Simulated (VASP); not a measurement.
Set up this calculation in VASP 6.6.1, as the native input.

```
Task                   : single point
Functional             : PBEsol
Potentials or basis    : VASP PAW PBE potentials, release 64 (N)
Cutoff                 : 520 eV
k mesh                 : 6 × 6 × 4
Occupations            : gaussian, width 0.02 eV
Spin                   : no spin polarisation
Dipole correction      : no
Further INCAR settings : ALGO = Normal; EDIFF = 1e-06; NBANDS = 18
```

The structure of N lies in POSCAR:

```
N
1.0
    4.3671061469      0.0000000000      0.0000000000
   -2.1835530734      3.7820248642      0.0000000000
    0.0000000000      0.0000000000      7.7187611418
N
4
Direct
    0.3333333333      0.6666666667      0.3212596199
    0.3333333333      0.6666666667      0.1787403801
    0.6666666667      0.3333333333      0.8212596199
    0.6666666667      0.3333333333      0.6787403801
```

This cell differs from its parent crystal: strain along c alone, the other axes held: +4.0 %, then relaxed in part.

The input as run:

INCAR

```
SYSTEM = N
PREC = Accurate ; ENCUT = 520
EDIFF = 1E-6 ; ISMEAR = 0
SIGMA = 0.02 ; LREAL = .False.
LASPH = .True. ; NELM = 80
ALGO = Normal ; ISIF = 2
LWAVE = .False. ; LCHARG = .True.
GGA = PS ; LELF = .True.
LVHAR = .True. ; NBANDS = 18
```

KPOINTS

```
regular mesh
0
Gamma
  6 6 4
  0 0 0
```

Potentials or basis: VASP PAW PBE potentials, release 64 (N).

Launch:

```bash
$ cat potpaw_PBE.64/N/POTCAR > POTCAR
$ mpirun -np 1 vasp_std > vasp.out
```

It gave:

The pressure is 1.6 GPa. The largest force is 1.869 eV/Å. The band gap on the k mesh is 7.47 eV (least direct gap 7.60 eV).

Caveat: the cell differs from its parent crystal (strain along c alone, the other axes held: +4.0 %, then relaxed in part); the standard files for N, O and F lose accuracy on very short bonds; the stress differs along the axes, from -0 to 5 GPa; this functional lacks dispersion, which holds the molecules together, so the pressure and a relaxed volume are unreliable; the PAW data sets were made with another functional, which shifts forces and pressure a little.

Run time: 24 s on 1 thread of AMD EPYC 9R45 96-Core Processor (Zen 5), on a shared host, peak memory 0.2 GiB.
